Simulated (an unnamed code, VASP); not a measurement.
## SiSn2Ge3: VASP beside the unnamed code

```
Si Sn Ge
1.0
     5.06779    0.00000    0.00000
    -2.53390    4.38884    0.00000
     0.00000    0.00000    5.90211
Si Sn Ge
1 2 3
Cartesian
  0.0000 0.0000 0.0000
  0.0000 2.9259 0.5086
  2.5339 1.4629 5.3935
  0.0000 2.9259 3.2966
  2.5339 1.4629 2.6055
  0.0000 0.0000 2.9511
```

Change from the starting cell: species swapped into the Li3LaBi2 type (P-3m1, No. 164).

Alike in both runs: functional PBE; k mesh 6 × 6 × 4; occupations gaussian, width 0.1 eV; no spin polarisation.

The unnamed code relaxed the structure, and its values are those at the end. VASP's run is a single point on that final structure, the one shown.

|  | VASP | unnamed code |
| --- | --- | --- |
| version | VASP 6.6.1 | unnamed code |
| potentials or method | VASP PAW PBE potentials, release 64 (Si, Sn_d, Ge_d) | scalar-relativistic, plane waves, PAW |
| plane-wave cutoff (eV) | 520 | 420 |
| valence electrons in the cell | 74 | 74 |

```tsv
	VASP	unnamed code	unnamed code less VASP
gap on the k mesh at the Fermi level (eV)	none	none	-
pressure (GPa)	0.0	0.0	+0.02
rms of the force components (eV/Å)	0.016	0.017	+0.0007
```

A gap of «none» marks a metal or a gap that the smearing closes.

Run times:

- unnamed code: 157 s of wall time on 1 thread of an Intel Xeon at 2.5 GHz (Skylake/Cascade Lake), started by `dft run input.yaml --threads 1 --pin off --max-ram 2560MiB --backend cpu --events-out ev --progress --plain --runs-dir out`.

Each time is that of a single run on a host shared with other jobs, which can slow it. The unnamed code's time covers its whole relaxation, of 8 steps. The unnamed code was a development build.
